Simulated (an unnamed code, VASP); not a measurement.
One calculation of Sb3Au, two programs

```
Sb Au
1.0
    -3.07040    3.07040    3.04000
     3.07040   -3.07040    3.04000
     3.07040    3.07040   -3.04000
Sb Au
3 1
Direct
  0.00000 0.50000 0.50000
  0.50000 0.00000 0.50000
  0.50000 0.50000 0.00000
  0.00000 0.00000 0.00000
```

Change from the starting cell: equal xx and yy strain of +1 %, crystal datasets.

Alike in both runs: task electric field gradients; functional LDA; k mesh 10 × 10 × 10; occupations fermi-dirac, width 0.05 eV; no spin polarisation.

|  | VASP | unnamed code |
| --- | --- | --- |
| version | VASP 6.6.1 | unnamed code |
| potentials or method | VASP PAW LDA potentials, release 64 (Sb, Au), cutoff 400 eV | all-electron PAW with datasets made for the crystal, scalar-relativistic |

The unnamed code gave:

```
pressure (GPa)                                                : -8.6
traceless stress, the component that is largest in VASP (GPa) : 0.41
size of Vzz on the site where it differs most (V/Å²)          : 9.3
```

Task: Estimate VASP's values.

Result: Pressure (GPa): -8.5; traceless stress, the component that is largest in VASP (GPa): 0.42; size of Vzz on the site where it differs most (V/Å²): 1.3.

LDA's correlation is that of Perdew and Zunger in VASP and of Perdew and Wang (1992) in the unnamed code. The unnamed code ran all-electron here, and VASP with PAW potentials.

Neither program's run includes spin-orbit coupling.

Run times:

|  | VASP | unnamed code |
| --- | --- | --- |
| wall time | not given | 28 s |
| run on | 1 core | 1 thread |
| processor | Intel Xeon 8259CL | Arm Neoverse V1 |
| launch command | `mpirun -np 1 vasp_std > vasp.out` | `dft run input.yaml --threads 1 --pin off --max-ram 4096MiB --backend cpu --events-out ev --progress --plain --runs-dir out` |

Each time is that of a single run on a shared host, so it is rough. A run may also have computed things that aren't shown. The unnamed code was a development build.
